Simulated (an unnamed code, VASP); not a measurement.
# LiSi3N2 in VASP and in the unnamed code

```
Li Si N
1.0
     2.35118    1.35746    5.06761
    -2.35118    1.35746    5.06761
     0.00000   -2.71491    5.06761
Li Si N
1 3 2
Direct
  0.00000 0.00000 0.00000
  0.00000 0.50000 0.00000
  0.50000 0.00000 0.00000
  0.00000 0.00000 0.50000
  0.74831 0.74831 0.74831
  0.25169 0.25169 0.25169
```

Change from the starting cell: species swapped into the Y2Al3Fe type (R-3m, No. 166).

Alike in both runs: functional PBE; k mesh 6 × 6 × 6; occupations gaussian, width 0.1 eV; collinear spin.

The unnamed code relaxed the structure, and its values are those at the end. VASP's run is a single point on that final structure, the one shown.

|  | VASP | unnamed code |
| --- | --- | --- |
| version | VASP 6.6.1 | unnamed code |
| potentials or method | VASP PAW PBE potentials, release 64 (Li_sv, Si, N) | scalar-relativistic, plane waves, PAW |
| plane-wave cutoff (eV) | 520 | 420 |
| valence electrons in the cell | 25 | 25 |

|  | VASP | unnamed code | unnamed code less VASP |
| --- | --- | --- | --- |
| gap on the k mesh at the Fermi level (eV) | none | none | - |
| rms of the force components (eV/Å) | 0.010 | 0.000 | -0.0095 |
| net moment per atom (μB) | 0.00 | 0.00 | 0.000 |

A gap of «none» marks a metal or a gap that the smearing closes. With one functional, cell and mesh, what is left measures potentials, basis and numerics. The unnamed code's warnings: seeded moment not kept.

Noted on VASP's run: the cutoff is under 1.25 times that of the potentials, so the pressure is a little rough.

How long it took:

- unnamed code: 6.3 min of wall time on 1 thread of an AMD EPYC (Zen 3), started by `dft run input.yaml --threads 1 --pin off --max-ram 2560MiB --backend cpu --events-out ev --progress --plain --runs-dir out`.

Each run was timed once on a shared host, so it is rough. The unnamed code's time covers its whole relaxation, of 18 steps. The unnamed code was a development build.
